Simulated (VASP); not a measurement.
Write the native input for VASP 6.6.1 that does the following.

| Quantity | Value |
| --- | --- |
| Task | single point |
| Functional | PBEsol |
| Potentials or basis | VASP PAW PBE potentials, release 64 (Mg, S) |
| Cutoff | 600 eV |
| k mesh | 6 × 4 × 6 |
| Occupations | gaussian, width 0.02 eV |
| Spin | no spin polarisation |
| Dipole correction | no |
| Further INCAR settings | ALGO = Normal; EDIFF = 1e-06; NBANDS = 16 |

The structure of MgS lies in POSCAR:

```
MgS
1.0
    3.8461425701      0.0000000000      0.0000000000
    0.0000000000      5.4392669708      0.0000000000
    0.0000000000      0.0000000000      4.1205378992
Mg S
2 2
Direct
    0.0000000000      0.0000000000      0.0000000000
    0.5000000000      0.5000000000      0.4999970000
    0.5000000000      0.2500000000      0.0000000000
    0.0000000000      0.7500000000      0.4999970000
```

These files were run (other wordings do the same):

INCAR

```
SYSTEM = MgS
PREC = Accurate
ENCUT = 600
EDIFF = 1E-6
ISMEAR = 0
SIGMA = 0.02
LREAL = .False.
LASPH = .True.
NELM = 120
ALGO = Normal
ISIF = 2
LWAVE = .False.
LCHARG = .True.
GGA = PS
LELF = .True.
LVHAR = .True.
NBANDS = 16
GGA_COMPAT = .False.
```

KPOINTS

```
regular mesh
0
Gamma
  6 4 6
  0 0 0
```

Potentials or basis: VASP PAW PBE potentials, release 64 (Mg, S).

The run is started by

```console
$ cat potpaw_PBE.64/Mg/POTCAR potpaw_PBE.64/S/POTCAR > POTCAR
$ mpirun -np 1 vasp_std > vasp.out
```

It gave:

* Pressure: 3.1 GPa
* Largest force: 0.540 eV/Å
* Band gap on the k mesh: 3.42 eV

Caveat: the stress differs along the axes, from -1 to 7 GPa; the PAW data sets were made with another functional, which shifts forces and pressure a little.

It took 86 s on 1 thread of Intel(R) Xeon(R) Processor (Emerald Rapids), with other jobs on the host, peak memory 0.26 GiB.
